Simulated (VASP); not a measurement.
# As (R-3m) in VASP: single point with r2SCAN

Aim: the single point of As with r2SCAN.

Everything below comes from runs of VASP 6.6.1. Logs are shortened: lines on timing, memory, paths and dates and some standing lists are left out, and cuts for length are marked.

**1. The cell of the first run**

The structure is trigonal, space group R-3m (No. 166). Conventional cell: a = 3.586 Å, b = 3.586 Å, c = 15.372 Å, α = 90.00°, β = 90.00°, γ = 120.00°. Within 3.3 Å of As (site symmetry 3m) lie 3 As at 2.48 Å.

**2. Single point, r2SCAN (28.54 Å³/atom)**

Contents of POSCAR:

```
As
1.0
    1.7931701198      1.0352872514      5.1241628588
   -1.7931701198      1.0352872514      5.1241628588
    0.0000000000     -2.0705745028      5.1241628588
As
2
Direct
    0.2111156731      0.2111156731      0.2111156731
    0.7888843269      0.7888843269      0.7888843269
```

Contents of INCAR.step1:

```
  PREC = Accurate
  ENCUT = 560
  ISMEAR = 0
  SIGMA = 0.05
  LREAL = False
  LASPH = True
  NELM = 120
  NBANDS = 22
  GGA = PE
  ALGO = Normal
  EDIFF = 1E-5
  LWAVE = True
  LCHARG = False
  GGA_COMPAT = False
```

Contents of INCAR.step2:

```
  PREC = Accurate
  ENCUT = 560
  EDIFF = 1E-6
  ISMEAR = 0
  SIGMA = 0.05
  LREAL = False
  LASPH = True
  NELM = 120
  ALGO = Normal
  ISIF = 2
  LWAVE = False
  LCHARG = False
  METAGGA = R2SCAN
  LMIXTAU = True
  NBANDS = 22
  ISTART = 1
  GGA_COMPAT = False
```

Contents of KPOINTS:

```
regular mesh
0
Gamma
  14 14 14
```

Potentials or basis: VASP PAW PBE potentials, release 64 (As_d).

On the command line:

```sh
cat potpaw_PBE.64/As_d/POTCAR > POTCAR
cp INCAR.step1 INCAR
mpirun -np 1 vasp_std > vasp.out
cp INCAR.step2 INCAR
mpirun -np 1 vasp_std > vasp.out
```

OUTCAR:

```text
PREC = Accurate
   ENCUT = 560
   EDIFF = 1E-6
   ISMEAR = 0
   LREAL = False
   LASPH = True
   NELM = 120
   ISIF = 2
   METAGGA = R2SCAN
   ISTART = 1

 ion  position               nearest neighbor table
   1  0.211  0.211  0.211-   2 2.48   2 2.48   2 2.48
   2  0.789  0.789  0.789-   1 2.48   1 2.48   1 2.48

  LATTYP: Found a trigonal (rhomboedric) cell.
 ALAT       =     5.5266919378
 COS(alpha) =     0.7894561947

  Lattice vectors:

 A1 = (   1.7931701198,   1.0352872514,   5.1241628588)
 A2 = (  -1.7931701198,   1.0352872514,   5.1241628588)
 A3 = (   0.0000000000,  -2.0705745028,   5.1241628588)

Analysis of symmetry for initial positions (statically):
=====================================================================
 Subroutine PRICEL returns:
 Original cell was already a primitive cell.

 Routine SETGRP: Setting up the symmetry group for a
 trigonal (rhombohedral) supercell.

 Subroutine GETGRP returns: Found 12 space group operations
 (whereof 12 operations were pure point group operations)
 out of a pool of 12 trial point group operations.

The static configuration has the point symmetry D_3d.

Analysis of symmetry for dynamics (positions and initial velocities):
=====================================================================
 Subroutine PRICEL returns:
 Original cell was already a primitive cell.

 Routine SETGRP: Setting up the symmetry group for a
 trigonal (rhombohedral) supercell.

 Subroutine GETGRP returns: Found 12 space group operations
 (whereof 12 operations were pure point group operations)
 out of a pool of 12 trial point group operations.

The dynamic configuration has the point symmetry D_3d.

 Subroutine INISYM returns: Found 12 space group operations
 (whereof 12 operations are pure point group operations),
 and found     1 'primitive' translations

----------------------------------------------------------------------------------------

                                     Primitive cell

  volume of cell :      57.0764

  direct lattice vectors                    reciprocal lattice vectors
     1.793170120  1.035287251  5.124162859     0.278835786  0.160985916  0.065051276
    -1.793170120  1.035287251  5.124162859    -0.278835786  0.160985916  0.065051276
     0.000000000 -2.070574503  5.124162859     0.000000000 -0.321971832  0.065051276

  length of vectors
     5.526691938  5.526691938  5.526691938     0.328477593  0.328477593  0.328477593

  position of ions in fractional coordinates (direct lattice)
     0.211115673  0.211115673  0.211115673
     0.788884327  0.788884327  0.788884327

  ion indices of the primitive-cell ions
   primitive index   ion index
                 1           1
                 2           2

----------------------------------------------------------------------------------------

 KPOINTS: regular mesh

Automatic generation of k-mesh.
 Grid dimensions read from file:
 generate k-points for:   14   14   14

 Generating k-lattice:

  Cartesian coordinates                     Fractional coordinates (reciprocal lattice)
     0.019916842  0.011498994  0.004646520     0.071428571 -0.000000000 -0.000000000
    -0.019916842  0.011498994  0.004646520    -0.000000000  0.071428571 -0.000000000
     0.000000000 -0.022997988  0.004646520    -0.000000000 -0.000000000  0.071428571

  Length of vectors
     0.023462685  0.023462685  0.023462685

  Shift w.r.t. Gamma in fractional coordinates (k-lattice)
     0.000000000  0.000000000  0.000000000

 Subroutine IBZKPT returns following result:
 ===========================================

 Found    288 irreducible k-points:

 Following reciprocal coordinates:
            Coordinates               Weight
  0.000000  0.000000  0.000000      1.000000
  0.071429 -0.000000  0.000000      6.000000
  0.142857 -0.000000  0.000000      6.000000
  0.214286 -0.000000  0.000000      6.000000
  0.285714 -0.000000 -0.000000      6.000000
  0.357143 -0.000000  0.000000      6.000000
[... 16 lines left out ...]
  0.214286  0.142857  0.000000     12.000000
  0.285714  0.142857  0.000000     12.000000
 [... further k-points ...]
   k-points           NKPTS =    288   k-points in BZ     NKDIM =    288   number of bands    NBANDS=     22
   number of dos      NEDOS =    301   number of ions     NIONS =      2
   total plane-waves  NPLWV = 110592
   dimension x,y,z NGX =    48 NGY =   48 NGZ =   48
   dimension x,y,z NGXF=    96 NGYF=   96 NGZF=   96
   ions per type =               2
   NGX,Y,Z   is equivalent  to a cutoff of  14.44, 14.44, 14.44 a.u.
   NGXF,Y,Z  is equivalent  to a cutoff of  28.88, 28.88, 28.88 a.u.
 SYSTEM =  unknown system
   PREC   = accura    normal or accurate (medium, high low for compatibility)
   ISTART =      1    job   : 0-new  1-cont  2-samecut
   ICHARG =      0    charge: 1-file 2-atom 10-const
   ISPIN  =      1    spin polarized calculation?
   LNONCOLLINEAR =      F non collinear calculations
   LSORBIT =      F    spin-orbit coupling
   LASPH  =      T    aspherical Exc in radial PAW
   ENCUT  =  560.0 eV  41.16 Ry    6.42 a.u.  10.66 10.66 10.66*2*pi/ulx,y,z
   NELM   =    120;   NELMIN=  2; NELMDL=  0     # of ELM steps
   EDIFF  = 0.1E-05   stopping-criterion for ELM
   LREAL  =      F    real-space projection
[... 7 lines left out ...]
   TEBEG  =    0.0;   TEEND  =   0.0 temperature during run
   PSTRESS=    0.0 pullay stress
   NELECT =      30.0000    total number of electrons
   NUPDOWN=      -1.0000    fix difference up-down
   EMIN   =  10.00;   EMAX   =-10.00  energy-range for DOS
   EFERMI =   0.00;   METHOD = LEGACY
   ISMEAR =     0;   SIGMA  =   0.05  broadening in eV -4-tet -1-fermi 0-gaus
   EFERMI_NEDOS =   21; number of points for ismear=-14 and -15
   IALGO  =     38    algorithm
   IMIX   =      4    mixing-type and parameters
     AMIX     =   0.40;   BMIX     =  1.00
     AMIX_MAG =   1.60;   BMIX_MAG =  1.00
  volume/ion in A,a.u.               =      28.54       192.59
  Fermi-wavevector in a.u.,A,eV,Ry     =   1.321183  2.496674 23.749313  1.745525
  Thomas-Fermi vector in A             =   2.450956
   LORBIT       =      0    0 simple, 1 ext, 2 COOP (PROOUT), +10 PAW based schemes
   METAGGA = R2SCAN    functional components
   LHFCALC =     F    Hartree Fock is set to
   AEXX    =    0.0000 exact exchange contribution
   IVDW    =     0    specifies the selected vdW correction
   LEPSILON=     F    determine dielectric tensor
   LRPA    =     F    only Hartree local field effects (RPA)
 non-spin polarized calculation
 Gauss-broadening in eV      SIGMA  =   0.05
  energy-cutoff  :      560.00
  volume of cell :       57.08
 maximum number of plane-waves:      1742
 NGX is ok and might be reduce to    48

 number of electron      29.9999998 magnetization

 Free energy of the ion-electron system (eV)
  ---------------------------------------------------
  ext. energy  EPLUGINS =         0.00000000
  ---------------------------------------------------
  free energy    TOTEN  =       -29.48596286 eV

  energy without entropy =      -29.48596286  energy(sigma->0) =      -29.48596286

 E-fermi :   1.5240     XC(G=0):  -9.6509

 val. band max:        1.2798544952   @ k =   0.5000   0.5000   0.5000
 cond. band min:       1.9289227829   @ k =   0.3571  -0.0000   0.0000
 fundamental gap:      0.6490682878
 Fermi energy:         1.5239830607

 k-point     1 :       0.0000    0.0000    0.0000
  band No.  band energies     occupation
      1     -35.4584      2.00000
      2     -35.4584      2.00000
      3     -35.4111      2.00000
      4     -35.4111      2.00000
      5     -35.3544      2.00000
      6     -35.3266      2.00000
[... 14 lines left out ...]
     21      11.0679      0.00000
     22      11.3949      0.00000

 k-point     2 :       0.0714   -0.0000    0.0000
  band No.  band energies     occupation
      1     -35.4582      2.00000
      2     -35.4568      2.00000
      3     -35.4107      2.00000
      4     -35.4098      2.00000
      5     -35.3544      2.00000
      6     -35.3275      2.00000
[... 14 lines left out ...]
     21      10.9508      0.00000
     22      11.4702      0.00000

 k-point     3 :       0.1429   -0.0000    0.0000
  band No.  band energies     occupation
      1     -35.4578      2.00000
      2     -35.4520      2.00000
      3     -35.4094      2.00000
      4     -35.4059      2.00000
      5     -35.3541      2.00000
      6     -35.3301      2.00000
[... 14 lines left out ...]
     21      10.8964      0.00000
     22      11.7118      0.00000

 k-point     4 :       0.2143   -0.0000    0.0000
  band No.  band energies     occupation
      1     -35.4571      2.00000
      2     -35.4448      2.00000
      3     -35.4070      2.00000
      4     -35.3999      2.00000
      5     -35.3536      2.00000
      6     -35.3344      2.00000
[... 14 lines left out ...]
     21      11.2400      0.00000
     22      12.4589      0.00000

 k-point     5 :       0.2857   -0.0000   -0.0000
  band No.  band energies     occupation
      1     -35.4562      2.00000
      2     -35.4364      2.00000
      3     -35.4029      2.00000
      4     -35.3923      2.00000
      5     -35.3534      2.00000
      6     -35.3400      2.00000
[... 417 lines left out ...]
 k-point    22 :       0.1429    0.1429    0.0000
  band No.  band energies     occupation
      1     -35.4578      2.00000
      2     -35.4520      2.00000
      3     -35.4094      2.00000
      4     -35.4059      2.00000
      5     -35.3541      2.00000
      6     -35.3301      2.00000
[... 14 lines left out ...]
     21      11.0782      0.00000
     22      11.1820      0.00000

 k-point    23 :       0.2143    0.1429    0.0000
  band No.  band energies     occupation
      1     -35.4575      2.00000
      2     -35.4473      2.00000
      3     -35.4080      2.00000
      4     -35.4023      2.00000
      5     -35.3538      2.00000
      6     -35.3329      2.00000
[... 14 lines left out ...]
     21      11.0723      0.00000
     22      11.6705      0.00000

 k-point    24 :       0.2857    0.1429    0.0000
  band No.  band energies     occupation
      1     -35.4571      2.00000
      2     -35.4399      2.00000
      3     -35.4058      2.00000
      4     -35.3967      2.00000
      5     -35.3532      2.00000
      6     -35.3376      2.00000
[... 14 lines left out ...]
     21      11.3628      0.00000
     22      12.3232      0.00000

 [... further k-points ...]

------------------------ aborting loop because EDIFF is reached ----------------------------------------

  FORCE on cell =-STRESS in cart. coord.  units (eV):
  Direction    XX          YY          ZZ          XY          YZ          ZX
  --------------------------------------------------------------------------------------
  -------------------------------------------------------------------------------------
  Total        0.0318070      0.0318070      0.0301172      0.0000000      0.0000000      0.0000000
  in kB        0.8928459      0.8928459      0.8454118      0.0000000      0.0000000      0.0000000
  external PRESSURE =       0.8770345 kB  Pullay stress =       0.0000000 kB

 VOLUME and BASIS-vectors are now :
 -----------------------------------------------------------------------------
  energy-cutoff  :      560.00
  volume of cell :       57.08
      direct lattice vectors                 reciprocal lattice vectors
     1.793170120  1.035287251  5.124162859     0.278835786  0.160985916  0.065051276
    -1.793170120  1.035287251  5.124162859    -0.278835786  0.160985916  0.065051276
     0.000000000 -2.070574503  5.124162859     0.000000000 -0.321971832  0.065051276

 POSITION                                       TOTAL-FORCE (eV/Angst)
 -----------------------------------------------------------------------------------
      0.00000      0.00000      3.24537         0.000000      0.000000      0.032479
      0.00000      0.00000     12.12712         0.000000      0.000000     -0.032479
 -----------------------------------------------------------------------------------
    total drift:                                0.000000     -0.000000      0.000000

  FREE ENERGIE OF THE ION-ELECTRON SYSTEM (eV)
  ---------------------------------------------------
  free  energy   TOTEN  =       -29.4859628606 eV

  energy  without entropy=      -29.4859628606  energy(sigma->0) =      -29.48596286
```

It took 34 min on 1 thread of Intel Xeon Platinum 8488C (Sapphire Rapids), shared host; peak memory 0.57 GiB.

Results:

| Item | Value |
| --- | --- |
| Free energy | -29.4860 eV |
| Pressure | 0.1 GPa |
| Largest force | 0.032 eV/Å |
| Band gap on the k mesh | 0.65 eV (least direct gap 1.28 eV) |

Forces in eV/Å, atoms in the order of the input:
```
As   0.000  0.000  0.032
As   0.000  0.000 -0.032
```

Caveat: the PAW data sets were made with another functional, which shifts forces and pressure a little.
